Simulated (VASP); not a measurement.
Wanted: the native input for a VASP 6.6.1 run.

| Item | Value |
| --- | --- |
| Task | single point |
| Functional | PBE |
| Potentials or basis | VASP PAW PBE potentials, release 64 (Al) |
| Cutoff | 400 eV |
| k mesh | 12 × 12 × 1 |
| Occupations | methfessel-paxton, width 0.1 eV |
| Spin | no spin polarisation |
| Dipole correction | yes |
| Further INCAR settings | ALGO = Normal; EDIFF = 1e-06; NBANDS = 14; NELMDL = -8 |

The structure of Al lies in POSCAR:

```
Al
1.0
    2.9108335958      0.0000000000      0.0000000000
    0.0000000000      2.9108335958      0.0000000000
    0.0000000000      0.0000000000     26.8291690741
Al
4
Direct
    0.5000000000      0.5000000000      0.5557921083
    0.0000000000      0.0000000000      0.6291167200
    0.5000000000      0.5000000000      0.7033971322
    0.0000000000      0.0000000000      0.7795542604
```

One way to write it, as run:

INCAR

```
SYSTEM = Al
PREC = Accurate
ENCUT = 400
EDIFF = 1E-6
ISMEAR = 1
SIGMA = 0.1
LREAL = .FALSE.
LASPH = .TRUE.
NELM = 120
ALGO = Normal
ISIF = 2
LWAVE = .FALSE.
LCHARG = .FALSE.
LDIPOL = .TRUE.
IDIPOL = 3
DIPOL = 0.5 0.5 0.667
GGA = PE
NBANDS = 14
GGA_COMPAT = .FALSE.
NELMDL = -8
```

KPOINTS

```
regular mesh
0
G
  12 12 1
  0 0 0
```

Potentials or basis: VASP PAW PBE potentials, release 64 (Al).

The run is started by

```bash
$ cat potpaw_PBE.64/Al/POTCAR > POTCAR
$ mpirun -np 1 vasp_std > vasp.out
```

It gave:

```
Largest force          : 0.195 eV/Å
Band gap on the k mesh : zero (bands 6 and 7 overlap by 2.80 eV)
```

Wall time 110 s on 1 thread of Intel(R) Xeon(R) Processor (Emerald Rapids), on a shared host, peak memory 0.26 GiB.
